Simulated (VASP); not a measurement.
# Mg2BeS3 (P6/mmm) in VASP: notebook

Runs on Mg2BeS3. Level: PBE. Tasks: single point, relaxation of cell and atoms.

Everything below comes from runs of VASP 6.6.1. Logs are shortened: lines on timing, memory, paths and dates and some standing lists are left out, and cuts for length are marked.

## 1. The cell of the first run

The structure is hexagonal, space group P6/mmm (No. 191). Conventional cell: a = 5.170 Å, b = 5.170 Å, c = 8.024 Å, α = 90.00°, β = 90.00°, γ = 120.00°. Within 3.4 Å of Mg (site symmetry 6mm) lie 1 Be at 2.56 Å and 1 Mg at 2.90 Å and 6 S at 2.97 Å. Be (site symmetry 6/mmm) has 2 Mg at 2.56 Å within 3.4 Å. Within 3.4 Å of S (site symmetry mmm) lie 4 S at 2.59 Å and 4 Mg at 2.97 Å.

The cell was generated, and may not be a known phase.

## 2. Single point, PBE

Input file INCAR:

```
PREC = Accurate
ENCUT = 600
EDIFF = 1E-6
ISMEAR = 0
SIGMA = 0.15
LREAL = False
LASPH = True
NELM = 120
ALGO = Normal
ISIF = 2
LWAVE = False
LCHARG = True
GGA = PE
LELF = True
LVHAR = True
NBANDS = 21
GGA_COMPAT = False
```

Input file KPOINTS:

```
regular mesh
0
Gamma
  3 3 2
```

Input file POSCAR:

```
Mg2BeS3
1.0
    5.1704978850      0.0000000000      0.0000000000
   -2.5852489425      4.4777825186      0.0000000000
    0.0000000000      0.0000000000      8.0238774312
Mg Be S
2 1 3
Direct
    0.0000000000      0.0000000000      0.6809918558
    0.0000000000      0.0000000000      0.3190081442
    0.0000000000      0.0000000000      0.0000000000
    0.5000000000      0.0000000000      0.5000000000
    0.0000000000      0.5000000000      0.5000000000
    0.5000000000      0.5000000000      0.5000000000
```

Potentials or basis: VASP PAW PBE potentials, release 64 (Mg, Be, S).

Started as:

```sh
cat potpaw_PBE.64/Mg/POTCAR potpaw_PBE.64/Be/POTCAR potpaw_PBE.64/S/POTCAR > POTCAR
mpirun -np 1 vasp_std > vasp.out
```

OUTCAR:

```text
PREC = Accurate
   ENCUT = 600
   EDIFF = 1E-6
   ISMEAR = 0
   LREAL = False
   LASPH = True
   NELM = 120
   ISIF = 2
   GGA = PE

 ion  position               nearest neighbor table
   1  0.000  0.000  0.681-   3 2.56   2 2.90   5 2.97   6 2.97   5 2.97   6 2.97   4 2.97   4 2.97

   2  0.000  0.000  0.319-   3 2.56   1 2.90   5 2.97   6 2.97   5 2.97   6 2.97   4 2.97   4 2.97

   3  0.000  0.000  0.000-   1 2.56   2 2.56
   4  0.500  0.000  0.500-   5 2.59   6 2.59   6 2.59   5 2.59   1 2.97   1 2.97   2 2.97   2 2.97

   5  0.000  0.500  0.500-   4 2.59   4 2.59   6 2.59   6 2.59   1 2.97   2 2.97   1 2.97   2 2.97

   6  0.500  0.500  0.500-   4 2.59   4 2.59   5 2.59   5 2.59   1 2.97   2 2.97   1 2.97   2 2.97

  LATTYP: Found a hexagonal cell.
 ALAT       =     5.1704978850
 C/A-ratio  =     1.5518577920

  Lattice vectors:

 A1 = (   5.1704978850,   0.0000000000,   0.0000000000)
 A2 = (  -2.5852489425,   4.4777825186,   0.0000000000)
 A3 = (   0.0000000000,   0.0000000000,   8.0238774312)

Analysis of symmetry for initial positions (statically):
=====================================================================
 Subroutine PRICEL returns:
 Original cell was already a primitive cell.

 Routine SETGRP: Setting up the symmetry group for a
 hexagonal supercell.

 Subroutine GETGRP returns: Found 24 space group operations
 (whereof 24 operations were pure point group operations)
 out of a pool of 24 trial point group operations.

The static configuration has the point symmetry D_6h.

Analysis of symmetry for dynamics (positions and initial velocities):
=====================================================================
 Subroutine PRICEL returns:
 Original cell was already a primitive cell.

 Routine SETGRP: Setting up the symmetry group for a
 hexagonal supercell.

 Subroutine GETGRP returns: Found 24 space group operations
 (whereof 24 operations were pure point group operations)
 out of a pool of 24 trial point group operations.

The dynamic configuration has the point symmetry D_6h.

 Subroutine INISYM returns: Found 24 space group operations
 (whereof 24 operations are pure point group operations),
 and found     1 'primitive' translations

----------------------------------------------------------------------------------------

                                     Primitive cell

[... 80 lines left out ...]
   LREAL  =      F    real-space projection
   EDIFFG = 0.1E-04   stopping-criterion for IOM
   NSW    =      0    number of steps for IOM
   IBRION =     -1    ionic relax: 0-MD 1-quasi-New 2-CG
   NFREE  =      0    steps in history (QN), initial steepest desc. (CG)
   ISIF   =      2    stress and relaxation
   ISYM   =      2    0-nonsym 1-usesym 2-fastsym
   POTIM  = 0.5000    time-step for ionic-motion
   TEBEG  =    0.0;   TEEND  =   0.0 temperature during run
   PSTRESS=    0.0 pullay stress
   NELECT =      24.0000    total number of electrons
   NUPDOWN=      -1.0000    fix difference up-down
   EMIN   =  10.00;   EMAX   =-10.00  energy-range for DOS
   EFERMI =   0.00;   METHOD = LEGACY
   ISMEAR =     0;   SIGMA  =   0.15  broadening in eV -4-tet -1-fermi 0-gaus
   EFERMI_NEDOS =   21; number of points for ismear=-14 and -15
   IALGO  =     38    algorithm
   IMIX   =      4    mixing-type and parameters
     AMIX     =   0.40;   BMIX     =  1.00
     AMIX_MAG =   1.60;   BMIX_MAG =  1.00
  volume/ion in A,a.u.               =      30.96       208.94
  Fermi-wavevector in a.u.,A,eV,Ry     =   0.827597  1.563931  9.318850  0.684916
  Thomas-Fermi vector in A             =   1.939828
   LORBIT       =      0    0 simple, 1 ext, 2 COOP (PROOUT), +10 PAW based schemes
   GGA     = PE    functional components
   LHFCALC =     F    Hartree Fock is set to
   AEXX    =    0.0000 exact exchange contribution
   IVDW    =     0    specifies the selected vdW correction
   LEPSILON=     F    determine dielectric tensor
   LRPA    =     F    only Hartree local field effects (RPA)
 non-spin polarized calculation
 Gauss-broadening in eV      SIGMA  =   0.15
  energy-cutoff  :      600.00
  volume of cell :      185.77
 maximum number of plane-waves:      6236
 NGX is ok and might be reduce to    42

 number of electron      23.9999998 magnetization

 Free energy of the ion-electron system (eV)
  ---------------------------------------------------
  ext. energy  EPLUGINS =         0.00000000
  ---------------------------------------------------
  free energy    TOTEN  =       -15.16272541 eV

  energy without entropy =      -15.11527773  energy(sigma->0) =      -15.13900157

 E-fermi :   0.9737     XC(G=0):  -6.8783

 val. band max:        0.9234338078   @ k =   0.0000   0.0000   0.0000
 cond. band min:       1.1059819694   @ k =   0.3333  -0.0000   0.0000
 fundamental gap:      0.1825481616
 Fermi energy:         0.9736938314

 k-point     1 :       0.0000    0.0000    0.0000
  band No.  band energies     occupation
      1     -14.0964      2.00000
      2      -9.9262      2.00000
      3      -9.9262      2.00000
      4      -6.1059      2.00000
      5      -4.2390      2.00000
      6      -4.2390      2.00000
[... 133 lines left out ...]
     20       4.9652      0.00000
     21       7.7685      0.00000

------------------------ aborting loop because EDIFF is reached ----------------------------------------

  FORCE on cell =-STRESS in cart. coord.  units (eV):
  Direction    XX          YY          ZZ          XY          YZ          ZX
  --------------------------------------------------------------------------------------
  -------------------------------------------------------------------------------------
  Total        0.8069277      0.8069277     -0.2474151      0.0000000     -0.0000000      0.0000000
  in kB        6.9593001      6.9593001     -2.1338167      0.0000000     -0.0000000      0.0000000
  external PRESSURE =       3.9282611 kB  Pullay stress =       0.0000000 kB

 VOLUME and BASIS-vectors are now :
 -----------------------------------------------------------------------------
  energy-cutoff  :      600.00
  volume of cell :      185.77
      direct lattice vectors                 reciprocal lattice vectors
     5.170497885  0.000000000  0.000000000     0.193404972  0.111662413  0.000000000
    -2.585248942  4.477782519  0.000000000     0.000000000  0.223324826  0.000000000
     0.000000000  0.000000000  8.023877431     0.000000000  0.000000000  0.124628025

 POSITION                                       TOTAL-FORCE (eV/Angst)
 -----------------------------------------------------------------------------------
      0.00000      0.00000      5.46420         0.000000      0.000000      0.050518
      0.00000      0.00000      2.55968        -0.000000     -0.000000     -0.050518
      0.00000      0.00000      0.00000         0.000000     -0.000000      0.000000
      2.58525      0.00000      4.01194         0.000000     -0.000000      0.000000
     -1.29262      2.23889      4.01194         0.000000     -0.000000      0.000000
      1.29262      2.23889      4.01194         0.000000     -0.000000      0.000000
 -----------------------------------------------------------------------------------
    total drift:                                0.000000     -0.000000     -0.000000

  FREE ENERGIE OF THE ION-ELECTRON SYSTEM (eV)
  ---------------------------------------------------
  free  energy   TOTEN  =       -15.1627254105 eV

  energy  without entropy=      -15.1152777291  energy(sigma->0) =      -15.13900157
```

OSZICAR:

```text
N       E                     dE             d eps       ncg     rms          rms(c)
DAV:   1     0.114653257013E+03    0.11465E+03   -0.92654E+03   252   0.986E+02
DAV:   2     0.470222346124E-01   -0.11461E+03   -0.10922E+03   364   0.148E+02
DAV:   3    -0.158255497569E+02   -0.15873E+02   -0.15631E+02   344   0.582E+01
DAV:   4    -0.162554464012E+02   -0.42990E+00   -0.42810E+00   300   0.113E+01
DAV:   5    -0.162652322314E+02   -0.97858E-02   -0.97850E-02   363   0.176E+00    0.170E+01
DAV:   6    -0.157315527349E+02    0.53368E+00   -0.16739E+01   329   0.601E+00    0.732E+00
DAV:   7    -0.152072221188E+02    0.52433E+00   -0.15217E+00   293   0.347E+00    0.553E+00
DAV:   8    -0.153426815734E+02   -0.13546E+00   -0.14809E+00   313   0.262E+00    0.326E+00
DAV:   9    -0.151776004807E+02    0.16508E+00   -0.22158E+00   327   0.192E+00    0.991E-01
DAV:  10    -0.151616371638E+02    0.15963E-01   -0.45324E-02   302   0.643E-01    0.189E-01
DAV:  11    -0.151628531701E+02   -0.12160E-02   -0.39115E-03   297   0.248E-01    0.242E-01
DAV:  12    -0.151630604290E+02   -0.20726E-03   -0.53627E-03   331   0.195E-01    0.135E-01
DAV:  13    -0.151627822110E+02    0.27822E-03   -0.65478E-04   307   0.893E-02    0.716E-02
DAV:  14    -0.151627183124E+02    0.63899E-04   -0.23863E-04   336   0.470E-02    0.578E-03
DAV:  15    -0.151627247157E+02   -0.64033E-05   -0.19027E-05   307   0.184E-02    0.641E-03
DAV:  16    -0.151627254105E+02   -0.69476E-06   -0.16620E-06   270   0.433E-03
   1 F= -.15162725E+02 E0= -.15139002E+02  d E =-.474477E-01
```

It took 49 s on 1 thread of Intel Xeon 8481C, shared host; peak memory 0.33 GiB.

What came out:

| Property | Result |
| --- | --- |
| Free energy | -15.1627 eV |
| Pressure | 0.4 GPa |
| Largest force | 0.051 eV/Å |
| Band gap on the k mesh | zero (bands 12 and 13 overlap by 0.62 eV) |

Forces in eV/Å, atoms in the order of the input:
```
Mg   0.000  0.000  0.051
Mg   0.000  0.000 -0.051
Be   0.000  0.000  0.000
S    0.000  0.000  0.000
S    0.000  0.000  0.000
S    0.000  0.000  0.000
```

Caveat: the k points lie up to 0.47 Å⁻¹ apart, too coarse for converged energies and pressures of a metal; semilocal functionals underestimate gaps, and a narrow one can read as zero.

## 3. Relaxation of cell and atoms, PBE

This run uses another cell than the first one, of 22.61 Å³/atom.

Input file INCAR:

```
  PREC = Accurate
  ENCUT = 600
  EDIFF = 1E-7
  ISMEAR = 0
  SIGMA = 0.15
  LREAL = False
  LASPH = True
  NELM = 120
  ALGO = Normal
  ISIF = 3
  LWAVE = False
  LCHARG = False
  GGA = PE
  IBRION = 2
  NSW = 36
  EDIFFG = -0.08
  GGA_COMPAT = False
  NELMIN = 4
```

KPOINTS is that of step 2.

Input file POSCAR:

```
Mg2BeS3
1.0
    4.1565620400      0.0000000000      0.0000000000
   -2.0782810200      3.5996883200      0.0000000000
    0.0000000000      0.0000000000      9.0652509000
Mg Be S
2 1 3
Direct
    0.0000000000      0.0000000000      0.6466898600
    0.0000000000      0.0000000000      0.3533101400
    0.0000000000      0.0000000000      0.0000000000
    0.5000000000      0.0000000000      0.5000000000
    0.0000000000      0.5000000000      0.5000000000
    0.5000000000      0.5000000000      0.5000000000
```

Potentials or basis: VASP PAW PBE potentials, release 64 (Mg, Be, S).

Started as:

```sh
cat potpaw_PBE.64/Mg/POTCAR potpaw_PBE.64/Be/POTCAR potpaw_PBE.64/S/POTCAR > POTCAR
mpirun -np 1 vasp_std > vasp.out
```

Run time: 5.3 min. Hardware: 1 thread of Intel Xeon 8481C, shared host; peak memory 0.31 GiB.

Results (log left out):

* Free energy: -15.1613 eV
* Relaxed volume: 31.19 Å³/atom
* Relaxed cell: a = 5.215 Å, b = 5.215 Å, c = 7.945 Å, α = 90.00°, β = 90.00°, γ = 120.00°
* Space group after relaxing (to 0.1 Å): P6/mmm (No. 191)
* Energy gained by relaxing: 1318.5 meV/atom
* Ionic steps: 12
* Pressure after relaxing: 0.1 GPa
* Largest force after relaxing: 0.063 eV/Å
* Band gap on the k mesh: zero (bands 12 and 13 overlap by 0.64 eV)

Forces on the atoms (eV/Å):
```
Mg   0.000  0.000  0.063
Mg   0.000  0.000 -0.063
Be   0.000  0.000  0.000
S    0.000  0.000  0.000
S    0.000  0.000  0.000
S    0.000  0.000  0.000
```

Stress tensor (GPa, compression positive):
```
0.01 0.00 0.00
0.00 0.01 0.00
0.00 0.00 0.30
```

Step by step:
| step | energy change (eV) | largest force (eV/Å) | pressure (GPa) | volume (Å³) |
| --- | --- | --- | --- | --- |
| 1 | 0.0000 | 4.3832 | 29.26 | 135.64 |
| 2 | -7.0070 | 0.0546 | -2.84 | 231.01 |
| 3 | -7.0730 | 0.2298 | -0.96 | 212.94 |
| 4 | -7.0857 | 0.1195 | -1.68 | 218.83 |
| 5 | -7.5177 | 0.3204 | -1.65 | 210.18 |
| 6 | -7.7891 | 0.5004 | -1.31 | 201.03 |
| 7 | -7.3696 | 0.5796 | 0.96 | 181.11 |
| 8 | -7.8280 | 0.5778 | -1.05 | 197.22 |
| 9 | -7.8312 | 0.5931 | -0.95 | 196.00 |
| 10 | -7.8927 | 0.3641 | 0.05 | 187.94 |
| 11 | -7.8973 | 0.2738 | 0.46 | 185.13 |
| 12 | -7.9112 | 0.0634 | 0.11 | 187.12 |

Final structure:
```
CELL_PARAMETERS angstrom
5.21488 0.00000 0.00000
-2.60744 4.51622 0.00000
0.00000 0.00000 7.94524
ATOMIC_POSITIONS crystal
Mg 0.00000 0.00000 0.67989
Mg 0.00000 0.00000 0.32011
Be 0.00000 0.00000 0.00000
S 0.50000 0.00000 0.50000
S 0.00000 0.50000 0.50000
S 0.50000 0.50000 0.50000
```

Levels at points of the mesh, in eV from the Fermi level:
```
           k point  band 10  band 11  band 12  band 13  band 14  band 15
(0.00, 0.00, 0.00)    -0.86    -0.49    -0.02     2.08     2.57     2.57
(0.00, 0.00, 0.50)    -0.86    -0.86     0.55     2.08     2.35     2.35
```

Caveat: the k points lie up to 0.46 Å⁻¹ apart in the final cell, too coarse for converged energies and pressures of a metal; the volume moved by over 15 % at a fixed basis, so the end points are rough; semilocal functionals underestimate gaps, and a narrow one can read as zero; the relaxation stopped at a loose force limit of 0.08 eV/Å, so its end isn't a converged minimum.

## 4. Single point, PBE

This run uses another cell than the first one, of 30.72 Å³/atom.

Input file INCAR:

```
ALGO     = Normal         # electronic algorithm
EDIFF    = 1E-6           # SCF threshold, eV
ENCUT    = 600            # plane-wave cutoff, eV
GGA      = PE             # functional
GGA_COMPAT= False        
ISIF     = 2              # what is computed and relaxed
ISMEAR   = 0              # smearing method
LASPH    = True           # aspherical terms in the spheres
LCHARG   = False          # write CHGCAR
LREAL    = False          # projectors in reciprocal space
LWAVE    = False          # write WAVECAR
NBANDS   = 21             # bands
NELM     = 120            # most SCF steps
PREC     = Accurate       # precision mode
SIGMA    = 0.15           # smearing width, eV
```

Input file KPOINTS:

```
k-points
0
Gamma
  3 3 2
```

Input file POSCAR:

```
Mg2BeS3
1.0
    5.1721344549     -0.0000000034      0.0000000000
   -2.5860672245      4.4791998315      0.0000000000
    0.0000000000      0.0000000000      7.9557471390
Mg Be S
2 1 3
Direct
    0.0000000000      0.0000000000      0.8184785636
    0.0000000000      0.0000000000      0.1815214364
    0.0000000000      0.0000000000      0.5000000000
    0.5000000000      0.0000000000      0.0000000000
    0.0000000000      0.5000000000      0.0000000000
    0.5000000000      0.5000000000      0.0000000000
```

Started as:

```sh
cat potpaw_PBE.64/Mg/POTCAR potpaw_PBE.64/Be/POTCAR potpaw_PBE.64/S/POTCAR > POTCAR
mpirun -np 1 vasp_std > vasp.out
```

It took 70 s on 1 thread of Intel Xeon 8481C, shared host; peak memory 0.33 GiB.

It converged, with:

- Free energy: -15.1627 eV
- Pressure: 0.6 GPa
- Largest force: 0.004 eV/Å
- Band gap on the k mesh: zero (bands 12 and 13 overlap by 0.62 eV)

Forces in eV/Å, atoms in the order of the input:
```
Mg   0.000  0.000 -0.004
Mg   0.000  0.000  0.004
Be   0.000  0.000  0.000
S    0.000  0.000  0.000
S    0.000  0.000  0.000
S    0.000  0.000  0.000
```

Stress tensor (GPa, compression positive):
```
0.71 0.00 0.00
0.00 0.71 0.00
0.00 0.00 0.34
```

Levels at points of the mesh, in eV from the Fermi level:
```
           k point  band 8  band 9  band 10  band 11  band 12  band 13  band 14  band 15  band 16  band 17
(0.00, 0.00, 0.00)   -3.00   -0.90    -0.90    -0.49    -0.04     2.16     2.60     2.60     3.49     3.49
(0.00, 0.00, 0.50)   -2.37   -1.60    -0.90    -0.90     0.52     2.16     2.37     2.37     3.46     3.46
```

Caveat: the k points lie up to 0.47 Å⁻¹ apart, too coarse for converged energies and pressures of a metal; semilocal functionals underestimate gaps, and a narrow one can read as zero.

## 5. Overview

```tsv
task	cell	gap on the mesh (eV)	pressure (GPa)	largest force (eV/Å)
single point	a = 5.170, b = 5.170, c = 8.024 Å, angles 90.0, 90.0, 120.0°, 6 atoms, atomic positions A	none	0.4	0.05
relaxation of cell and atoms	relaxed from a = 4.157, b = 4.157, c = 9.065 Å, angles 90.0, 90.0, 120.0°, 6 atoms, atomic positions B	none	0.1	0.06
single point	a = 5.172, b = 5.172, c = 7.956 Å, angles 90.0, 90.0, 120.0°, 6 atoms, atomic positions C	none	0.6	-
```

Alike in all rows: level PBE; potentials or basis VASP PAW PBE potentials, release 64 (Mg, Be, S); no spin polarisation; k mesh 3 × 3 × 2; cutoff (eV) 600; smearing gaussian 0.15 eV.

Caveats: all runs use coarse meshes; semilocal functionals underestimate gaps, and a narrow one can read as zero; the volume moved by over 15 % at a fixed basis, so the end points are rough (at least some runs); the relaxation stopped at a loose force limit of 0.08 eV/Å, so its end isn't a converged minimum (at least some runs).

Total energies depend on the potentials used, so only differences within one code and one set of settings carry meaning.

The gap in the log of VASP goes by the Fermi energy; the results here count the filled bands.